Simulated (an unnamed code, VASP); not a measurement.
CuO: VASP beside the unnamed code

The input INCAR:

```
ALGO = Normal
EDIFF = 1E-6
ENCUT = 820
GGA = PE
GGA_COMPAT = F
ISIF = 2
ISMEAR = 0
LASPH = T
LCHARG = F
LREAL = F
LWAVE = F
NBANDS = 60
NELM = 120
PREC = Accurate
SIGMA = 0.1
```

KPOINTS

```
k-points
0
Gamma
  8 8 8
```

The input POSCAR:

```
CuO
1.0
    4.1642993779      0.0000000000      0.0000000000
    0.0000000000      4.1758848781      0.0000000000
    0.0000000000      0.0000000000      5.1512621043
Cu O
4 4
Direct
    0.2500000000      0.2500000000      0.5000000000
    0.2500000000      0.7500000000      0.0000000000
    0.7500000000      0.7500000000      0.5000000000
    0.7500000000      0.2500000000      0.0000000000
    0.5000000000      0.0000000000      0.7500000000
    0.5000000000      0.0000000000      0.2500000000
    0.0000000000      0.5000000000      0.7500000000
    0.0000000000      0.5000000000      0.2500000000
```

Input for the unnamed code:

```yaml
crystal:
  lattice:
    - [4.1642993779, 0.0, 0.0]
    - [0.0, 4.1758848781, 0.0]
    - [0.0, 0.0, 5.1512621043]
  atoms:
    - { symbol: Cu, position: [0.25, 0.25, 0.5] }
    - { symbol: Cu, position: [0.25, 0.75, 0.0] }
    - { symbol: Cu, position: [0.75, 0.75, 0.5] }
    - { symbol: Cu, position: [0.75, 0.25, 0.0] }
    - { symbol: O, position: [0.5, 0.0, 0.75] }
    - { symbol: O, position: [0.5, 0.0, 0.25] }
    - { symbol: O, position: [0.0, 0.5, 0.75] }
    - { symbol: O, position: [0.0, 0.5, 0.25] }
basis:
  ecutwfc: 420
kpoints:
  mp_grid: { grid: [8, 8, 8] }
hamiltonian:
  xc: pbe
scf:
  occupations: { method: gaussian, width: 0.1 }
output:
  forces: true
  stress: true
  eigenvalues: true
```

Alike in both runs: task single point; functional PBE; k mesh 8 × 8 × 8; occupations gaussian, width 0.1 eV; no spin polarisation.

|  | VASP | unnamed code |
| --- | --- | --- |
| version | VASP 6.6.1 | unnamed code |
| potentials or method | VASP PAW PBE potentials, release 64 (Cu_sv_GW, O) | scalar-relativistic, plane waves, PAW |
| plane-wave cutoff (eV) | 820 | 420 |
| valence electrons in the cell | 100 | 100 |

VASP gave:

* gap on the k mesh at the Fermi level (eV): none
* pressure (GPa): -0.7
* traceless stress, the component that is largest in VASP (GPa): 0.06

**Question.** What did the unnamed code give for the same quantities?

**Answer.** gap on the k mesh at the Fermi level (eV): none; pressure (GPa): 0.0; traceless stress, the component that is largest in VASP (GPa): 0.00.

A gap of «none» marks a metal or a gap that the smearing closes. The functional is the same, so the differences come from potentials, cutoffs and numerics.

How long it took:

- unnamed code: 35 s of wall time on 1 thread of an Arm Neoverse V1, started by `dft run input.yaml --threads 1 --pin off --max-ram 2560MiB --backend cpu --events-out ev --progress --plain --runs-dir out`.

Each run was timed once on a shared host, so it is rough. A run may also have computed things that aren't shown. The unnamed code was a development build. These times show the scale of the cost.
